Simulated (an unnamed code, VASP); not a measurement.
Two plane-wave programs on B

File INCAR:

```
PREC = Accurate ; ENCUT = 600
EDIFF = 1E-6 ; ISMEAR = 0
SIGMA = 0.1 ; LREAL = F
LASPH = T ; NELM = 60
ALGO = Normal ; ISIF = 3
LWAVE = F ; LCHARG = F
GGA = PE ; IBRION = 2
NSW = 90 ; EDIFFG = -0.04
```

Contents of KPOINTS:

```
regular mesh
0
Gamma
  8 8 8
```

Contents of POSCAR:

```
B
1.0
   -1.3562673700      2.6311771000      2.2362302400
    1.3562673700     -2.6311771000      2.2362302400
    1.3562673700      2.6311771000     -2.2362302400
B
4
Direct
    0.0116296500      0.2630089100      0.7486207400
    0.5143881600      0.2630089100      0.2513792600
    0.2589471500      0.6057077100      0.6532394400
    0.9524682700      0.6057077100      0.3467605600
```

Input for the unnamed code:

```yaml
crystal:
  lattice:
    - [-1.35626737, 2.6311771, 2.23623024]
    - [1.35626737, -2.6311771, 2.23623024]
    - [1.35626737, 2.6311771, -2.23623024]
  atoms:
    - { symbol: B, position: [0.01162965, 0.26300891, 0.74862074] }
    - { symbol: B, position: [0.51438816, 0.26300891, 0.25137926] }
    - { symbol: B, position: [0.25894715, 0.60570771, 0.65323944] }
    - { symbol: B, position: [0.95246827, 0.60570771, 0.34676056] }
basis:
  ecutwfc: 420
kpoints:
  mp_grid: { grid: [8, 8, 8] }
hamiltonian:
  xc: pbe
scf:
  occupations: { method: gaussian, width: 0.1 }
  lower_state_search: "off"
output:
  forces: true
  stress: true
  eigenvalues: true
relax:
  adjacent_minimum: "off"
  f_tol: 0.04
  max_steps: 70
  cell: { stress_tol: 0.4 }
```

Alike in both runs: task relaxation of cell and atoms; functional PBE; k mesh 8 × 8 × 8; occupations gaussian, width 0.1 eV; no spin polarisation.

|  | VASP | unnamed code |
| --- | --- | --- |
| version | VASP 6.6.1 | unnamed code |
| potentials or method | VASP PAW PBE potentials, release 64 (B), cutoff 600 eV | scalar-relativistic, plane waves, PAW |
| valence electrons in the cell | 12 | 12 |

```csv
,VASP,unnamed code,unnamed code less VASP
"gap on the k mesh at the Fermi level, each at its own relaxed structure (eV)",none,none,-
relaxed volume (Å³/atom),9.20,9.20,+0.004
relaxed cell length with the largest relative difference (Å),3.799,3.796,-0.0022
```

A gap of «none» marks a metal or a gap that the smearing closes.

Noted on VASP's run: the volume moved by over 15 %.

Cost of the runs:

|  | unnamed code | VASP |
| --- | --- | --- |
| wall time | 101 s | not given |
| run on | 1 thread | 1 core |
| processor | Arm Neoverse N1 | Intel Xeon 8259CL |
| launch command | `dft run input.yaml --threads 1 --pin off --max-ram 2560MiB --backend cpu --events-out ev --progress --plain --runs-dir out` | `mpirun -np 1 vasp_std > vasp.out` |

Each run was timed once on a shared host, so it is rough. The unnamed code's time covers its whole relaxation, of 14 steps. The unnamed code was a development build. These times show the scale of the cost.
